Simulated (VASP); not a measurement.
Crystal: TiN.

```
Ti N
1.0
     0.00000    2.12200    2.12200
     2.12200    0.00000    2.12200
     2.12200    2.12200    0.00000
Ti N
1 1
Direct
  0.00000 0.00000 0.00000
  0.50000 0.50000 0.50000
```

Base run:

```yaml
Program: VASP 6.6.1
Functional: PBE
Potentials_or_basis: VASP PAW PBE potentials, release 64 (Ti_sv, N)
Cutoff: 600 eV
k_mesh: 18 × 18 × 18
Occupations: fermi-dirac, width 0.05 eV
Spin: no spin polarisation
```

Its results: band gap on the k mesh zero (an odd number of electrons rules out a gap without spin polarisation); pressure 0.9 GPa.

Task: The run is repeated on the same cell with these changes: functional from PBE to PBEsol; k mesh from 18 × 18 × 18 to 13 × 13 × 13. What comes out?

Result: Band gap on the k mesh zero (an odd number of electrons rules out a gap without spin polarisation); pressure -7.7 GPa.

Several settings changed at once.

Caveats: an odd number of electrons without spin polarisation forces a metal; a magnetic or distorted state may lie lower; the cell stands under tension (at least some runs); the PAW data sets were made with another functional, which shifts forces and pressure a little (at least some runs).

Wall-clock times with 2 atoms in the input: PBE single point, 32 s on one MPI rank of Intel Xeon 8259CL; PBEsol single point, 50 s on one MPI rank of Intel Xeon (Emerald Rapids). Launch command: `mpirun -np 1 vasp_std > vasp.out`. Each time covers all that its run computed. The hosts were shared with other jobs.
